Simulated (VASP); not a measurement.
# P (Cmce) in VASP: further runs

The runs below take P through single point, with r2SCAN.

All numbers are computed with VASP 6.6.1; they aren't measurements. Logs are shortened: lines on timing, memory, paths and dates and some standing lists are left out, and cuts for length are marked.

## (1) The cell of the first run

It takes space group Cmce (No. 64, orthorhombic). Conventional cell: a = 3.308 Å, b = 10.997 Å, c = 4.547 Å, α = 90.00°, β = 90.00°, γ = 90.00°. P (site symmetry m) has 3 P at 2.21 to 2.25 Å within 2.9 Å.

## (2) Single point, r2SCAN

The input, POSCAR:

```
P
1.0
    1.6538346590     -5.4984059606      0.0000000000
    1.6538346590      5.4984059606      0.0000000000
    0.0000000000      0.0000000000      4.5468944061
P
4
Direct
    0.0955109276      0.9044890724      0.9118095445
    0.5955109276      0.4044890724      0.5881904555
    0.9044890724      0.0955109276      0.0881904555
    0.4044890724      0.5955109276      0.4118095445
```

The input, INCAR.step1:

```
SYSTEM = P
PREC     = Accurate       ! precision mode
ENCUT    = 520            ! plane-wave cutoff, eV
ISMEAR   = -1             ! smearing method
SIGMA    = 0.2            ! smearing width, eV
LREAL    = .False.        ! projectors in reciprocal space
LASPH    = .True.         ! aspherical terms in the spheres
NELM     = 60             ! most SCF steps
NBANDS   = 18             ! bands
GGA      = PE             ! functional
ALGO     = Normal         ! electronic algorithm
EDIFF    = 1E-4           ! SCF threshold, eV
LWAVE    = .True.         ! write WAVECAR
LCHARG   = .False.        ! write CHGCAR
```

The input, INCAR.step2:

```
SYSTEM = P
PREC     = Accurate       ! precision mode
ENCUT    = 520            ! plane-wave cutoff, eV
EDIFF    = 1E-7           ! SCF threshold, eV
ISMEAR   = -1             ! smearing method
SIGMA    = 0.2            ! smearing width, eV
LREAL    = .False.        ! projectors in reciprocal space
LASPH    = .True.         ! aspherical terms in the spheres
NELM     = 60             ! most SCF steps
ALGO     = Normal         ! electronic algorithm
ISIF     = 2              ! what is computed and relaxed
LWAVE    = .False.        ! write WAVECAR
LCHARG   = .False.        ! write CHGCAR
METAGGA  = R2SCAN         ! meta-GGA
LMIXTAU  = .True.       
NBANDS   = 18             ! bands
ISTART   = 1
```

The input, KPOINTS:

```
Automatic mesh
0
Gamma
  10 10 7
  0 0 0
```

Potentials or basis: VASP PAW PBE potentials, release 64 (P).

Run with:

```
$ cat potpaw_PBE.64/P/POTCAR > POTCAR
$ cp INCAR.step1 INCAR
$ mpirun -np 1 vasp_std > vasp.out
$ cp INCAR.step2 INCAR
$ mpirun -np 1 vasp_std > vasp.out
```

OUTCAR:

```text
SYSTEM = P
   PREC = Accurate
   ENCUT = 520
   EDIFF = 1E-7
   ISMEAR = -1
   LREAL = .False.
   LASPH = .True.
   NELM = 60
   ISIF = 2
   METAGGA = R2SCAN
   ISTART = 1

 ion  position               nearest neighbor table
   1  0.096  0.904  0.912-   2 2.21   2 2.21   3 2.25
   2  0.596  0.404  0.588-   1 2.21   1 2.21   4 2.25
   3  0.904  0.096  0.088-   4 2.21   4 2.21   1 2.25
   4  0.404  0.596  0.412-   3 2.21   3 2.21   2 2.25

  LATTYP: Found a base centered orthorhombic cell.
 ALAT       =     3.3076693180
 B/A-ratio  =     3.3246406651
 C/A-ratio  =     1.3746520492

  Lattice vectors:

 A1 = (   1.6538346590,  -5.4984059606,   0.0000000000)
 A2 = (   1.6538346590,   5.4984059606,   0.0000000000)
 A3 = (   0.0000000000,   0.0000000000,   4.5468944061)

Analysis of symmetry for initial positions (statically):
=====================================================================
 Subroutine PRICEL returns:
 Original cell was already a primitive cell.

 Routine SETGRP: Setting up the symmetry group for a
 base centered orthorhombic supercell.

 Subroutine GETGRP returns: Found  8 space group operations
 (whereof  4 operations were pure point group operations)
 out of a pool of  8 trial point group operations.

The static configuration has the point symmetry C_2h.
 The point group associated with its full space group is D_2h.

Analysis of symmetry for dynamics (positions and initial velocities):
=====================================================================
 Subroutine PRICEL returns:
 Original cell was already a primitive cell.

 Routine SETGRP: Setting up the symmetry group for a
 base centered orthorhombic supercell.

 Subroutine GETGRP returns: Found  8 space group operations
 (whereof  4 operations were pure point group operations)
 out of a pool of  8 trial point group operations.

The dynamic configuration has the point symmetry C_2h.
 The point group associated with its full space group is D_2h.

 Subroutine INISYM returns: Found  8 space group operations
 (whereof  4 operations are pure point group operations),
 and found     1 'primitive' translations

----------------------------------------------------------------------------------------

                                     Primitive cell

  volume of cell :      82.6940

  direct lattice vectors                    reciprocal lattice vectors
     1.653834659 -5.498405961  0.000000000     0.302327683 -0.090935446  0.000000000
     1.653834659  5.498405961  0.000000000     0.302327683  0.090935446  0.000000000
     0.000000000  0.000000000  4.546894406     0.000000000  0.000000000  0.219930333

  length of vectors
     5.741745134  5.741745134  4.546894406     0.315707591  0.315707591  0.219930333

  position of ions in fractional coordinates (direct lattice)
     0.095510928  0.904489072  0.911809545
     0.595510928  0.404489072  0.588190455
     0.904489072  0.095510928  0.088190455
     0.404489072  0.595510928  0.411809545

  ion indices of the primitive-cell ions
   primitive index   ion index
                 1           1
                 2           2
                 3           3
                 4           4

----------------------------------------------------------------------------------------

 KPOINTS: Automatic mesh

Automatic generation of k-mesh.
 Grid dimensions read from file:
 generate k-points for:   10   10    7

 Generating k-lattice:

  Cartesian coordinates                     Fractional coordinates (reciprocal lattice)
     0.030232768 -0.009093545  0.000000000     0.100000000 -0.000000000  0.000000000
     0.030232768  0.009093545  0.000000000    -0.000000000  0.100000000  0.000000000
     0.000000000  0.000000000  0.031418619     0.000000000  0.000000000  0.142857143

  Length of vectors
     0.031570759  0.031570759  0.031418619

  Shift w.r.t. Gamma in fractional coordinates (k-lattice)
     0.000000000  0.000000000  0.000000000

 Subroutine IBZKPT returns following result:
 ===========================================

 Found    124 irreducible k-points:

 Following reciprocal coordinates:
            Coordinates               Weight
  0.000000  0.000000  0.000000      1.000000
  0.100000  0.000000  0.000000      4.000000
  0.200000  0.000000  0.000000      4.000000
  0.300000 -0.000000  0.000000      4.000000
  0.400000  0.000000  0.000000      4.000000
  0.500000 -0.000000  0.000000      2.000000
[... 16 lines left out ...]
  0.300000  0.300000  0.000000      2.000000
  0.400000  0.300000  0.000000      4.000000
 [... further k-points ...]
   k-points           NKPTS =    124   k-points in BZ     NKDIM =    124   number of bands    NBANDS=     18
   number of dos      NEDOS =    301   number of ions     NIONS =      4
   total plane-waves  NPLWV =  82944
   dimension x,y,z NGX =    48 NGY =   48 NGZ =   36
   dimension x,y,z NGXF=    96 NGYF=   96 NGZF=   72
   ions per type =               4
   NGX,Y,Z   is equivalent  to a cutoff of  13.90, 13.90, 13.16 a.u.
   NGXF,Y,Z  is equivalent  to a cutoff of  27.80, 27.80, 26.33 a.u.
 SYSTEM =  P
   PREC   = accura    normal or accurate (medium, high low for compatibility)
   ISTART =      1    job   : 0-new  1-cont  2-samecut
   ICHARG =      0    charge: 1-file 2-atom 10-const
   ISPIN  =      1    spin polarized calculation?
   LNONCOLLINEAR =      F non collinear calculations
   LSORBIT =      F    spin-orbit coupling
   LASPH  =      T    aspherical Exc in radial PAW
   ENCUT  =  520.0 eV  38.22 Ry    6.18 a.u.  10.68 10.68  8.45*2*pi/ulx,y,z
   NELM   =     60;   NELMIN=  2; NELMDL=  0     # of ELM steps
   EDIFF  = 0.1E-06   stopping-criterion for ELM
   LREAL  =      F    real-space projection
   EDIFFG = 0.1E-05   stopping-criterion for IOM
   NSW    =      0    number of steps for IOM
   IBRION =     -1    ionic relax: 0-MD 1-quasi-New 2-CG
   NFREE  =      0    steps in history (QN), initial steepest desc. (CG)
   ISIF   =      2    stress and relaxation
   ISYM   =      2    0-nonsym 1-usesym 2-fastsym
   POTIM  = 0.5000    time-step for ionic-motion
   TEBEG  =    0.0;   TEEND  =   0.0 temperature during run
   PSTRESS=    0.0 pullay stress
   NELECT =      20.0000    total number of electrons
   NUPDOWN=      -1.0000    fix difference up-down
   EMIN   =  10.00;   EMAX   =-10.00  energy-range for DOS
   EFERMI =   0.00;   METHOD = LEGACY
   ISMEAR =    -1;   SIGMA  =   0.20  broadening in eV -4-tet -1-fermi 0-gaus
   EFERMI_NEDOS =   21; number of points for ismear=-14 and -15
   IALGO  =     38    algorithm
   IMIX   =      4    mixing-type and parameters
     AMIX     =   0.40;   BMIX     =  1.00
     AMIX_MAG =   1.60;   BMIX_MAG =  1.00
  volume/ion in A,a.u.               =      20.67       139.51
  Fermi-wavevector in a.u.,A,eV,Ry     =   1.019985  1.927491 14.155072  1.040368
  Thomas-Fermi vector in A             =   2.153529
   LORBIT       =      0    0 simple, 1 ext, 2 COOP (PROOUT), +10 PAW based schemes
   METAGGA = R2SCAN    functional components
   LHFCALC =     F    Hartree Fock is set to
   AEXX    =    0.0000 exact exchange contribution
   IVDW    =     0    specifies the selected vdW correction
   LEPSILON=     F    determine dielectric tensor
   LRPA    =     F    only Hartree local field effects (RPA)
 non-spin polarized calculation
  energy-cutoff  :      520.00
  volume of cell :       82.69
 maximum number of plane-waves:      2252
 NGX is ok and might be reduce to    48

 number of electron      20.0000001 magnetization

 Free energy of the ion-electron system (eV)
  ---------------------------------------------------
  ext. energy  EPLUGINS =         0.00000000
  ---------------------------------------------------
  free energy    TOTEN  =       -35.92802599 eV

  energy without entropy =      -35.90516524  energy(sigma->0) =      -35.91659562

 E-fermi :   5.6493     XC(G=0):  -9.8160

 val. band max:        5.5250836486   @ k =  -0.4000   0.4000   0.0000
 cond. band min:       5.6510430696   @ k =   0.5000   0.5000   0.0000
 fundamental gap:      0.1259594210
 Fermi energy:         5.6492947393

 k-point     1 :       0.0000    0.0000    0.0000
  band No.  band energies     occupation
      1     -10.8573      2.00000
      2      -7.9802      2.00000
      3      -4.5693      2.00000
      4      -1.3594      2.00000
      5       0.5608      2.00000
      6       0.6089      2.00000
[... 10 lines left out ...]
     17      13.0130      0.00000
     18      13.4408      0.00000

 k-point     2 :       0.1000    0.0000    0.0000
  band No.  band energies     occupation
      1     -10.7294      2.00000
      2      -7.8574      2.00000
      3      -4.6271      2.00000
      4      -1.2483      2.00000
      5       0.3258      2.00000
      6       0.7035      2.00000
[... 10 lines left out ...]
     17      12.3612      0.00000
     18      13.0153      0.00000

 k-point     3 :       0.2000    0.0000    0.0000
  band No.  band energies     occupation
      1     -10.3485      2.00000
      2      -7.4893      2.00000
      3      -4.9130      2.00000
      4      -0.9305      2.00000
      5      -0.6841      2.00000
      6      -0.2442      2.00000
[... 10 lines left out ...]
     17      10.8820      0.00000
     18      12.8814      0.00000

 k-point     4 :       0.3000   -0.0000    0.0000
  band No.  band energies     occupation
      1      -9.7239      2.00000
      2      -6.8770      2.00000
      3      -5.6313      2.00000
      4      -2.1641      2.00000
      5      -0.6990      2.00000
      6      -0.4741      2.00000
[... 375 lines left out ...]
      4      -1.1893      2.00000
      5       0.3490      2.00000
      6       0.4636      2.00000
[... 10 lines left out ...]
     17      12.3294      0.00000
     18      13.1841      0.00000

 k-point    23 :       0.3000    0.3000    0.0000
  band No.  band energies     occupation
      1      -8.7980      2.00000
      2      -6.7505      2.00000
      3      -6.2170      2.00000
      4      -3.4585      2.00000
      5      -0.5606      2.00000
      6       0.1132      2.00000
[... 10 lines left out ...]
     17      12.3261      0.00000
     18      13.1232      0.00000

 k-point    24 :       0.4000    0.3000    0.0000
  band No.  band energies     occupation
      1      -9.6294      2.00000
      2      -7.1092      2.00000
      3      -5.6598      2.00000
      4      -1.9970      2.00000
      5      -0.7129      2.00000
      6      -0.0609      2.00000
[... 10 lines left out ...]
     17      12.2250      0.00000
     18      12.5031      0.00000

 [... further k-points ...]

------------------------ aborting loop because EDIFF is reached ----------------------------------------

  FORCE on cell =-STRESS in cart. coord.  units (eV):
  Direction    XX          YY          ZZ          XY          YZ          ZX
  --------------------------------------------------------------------------------------
  -------------------------------------------------------------------------------------
  Total       -0.6054808     -0.1377577     -0.3771461      0.0000000      0.0000000      0.0000000
  in kB      -11.7310579     -2.6690263     -7.3071244      0.0000000      0.0000000      0.0000000
  external PRESSURE =      -7.2357362 kB  Pullay stress =       0.0000000 kB

 VOLUME and BASIS-vectors are now :
 -----------------------------------------------------------------------------
  energy-cutoff  :      520.00
  volume of cell :       82.69
      direct lattice vectors                 reciprocal lattice vectors
     1.653834659 -5.498405961  0.000000000     0.302327683 -0.090935446  0.000000000
     1.653834659  5.498405961  0.000000000     0.302327683  0.090935446  0.000000000
     0.000000000  0.000000000  4.546894406     0.000000000  0.000000000  0.219930333

 POSITION                                       TOTAL-FORCE (eV/Angst)
 -----------------------------------------------------------------------------------
      1.65383      4.44809      4.14590         0.000000      0.023831     -0.097866
      1.65383     -1.05032      2.67444         0.000000      0.023831      0.097866
      1.65383     -4.44809      0.40099         0.000000     -0.023831      0.097866
      1.65383      1.05032      1.87245         0.000000     -0.023831     -0.097866
 -----------------------------------------------------------------------------------
    total drift:                               -0.000000     -0.000000      0.000000

  FREE ENERGIE OF THE ION-ELECTRON SYSTEM (eV)
  ---------------------------------------------------
  free  energy   TOTEN  =       -35.9280259937 eV

  energy  without entropy=      -35.9051652440  energy(sigma->0) =      -35.91659562
```

It took 14 min on 1 thread of Intel Xeon 6975P-C (Granite Rapids), shared host; peak memory 0.36 GiB.

Results:

```yaml
Free_energy: -35.9280 eV
Pressure: -0.7 GPa
Largest_force: 0.101 eV/Å
Band_gap_on_the_k_mesh: 0.29 eV
```

Forces on the atoms (eV/Å):
```
P    0.000  0.024 -0.098
P    0.000  0.024  0.098
P    0.000 -0.024  0.098
P    0.000 -0.024 -0.098
```

Stress tensor (GPa, compression positive):
```
-1.17  0.00  0.00
 0.00 -0.27  0.00
 0.00  0.00 -0.73
```

Caveat: the PAW data sets were made with another functional, which shifts forces and pressure a little. A k mesh can miss the band edges.

[end of part 1 of 2]

The gap in the log of VASP goes by the Fermi energy; the results here count the filled bands.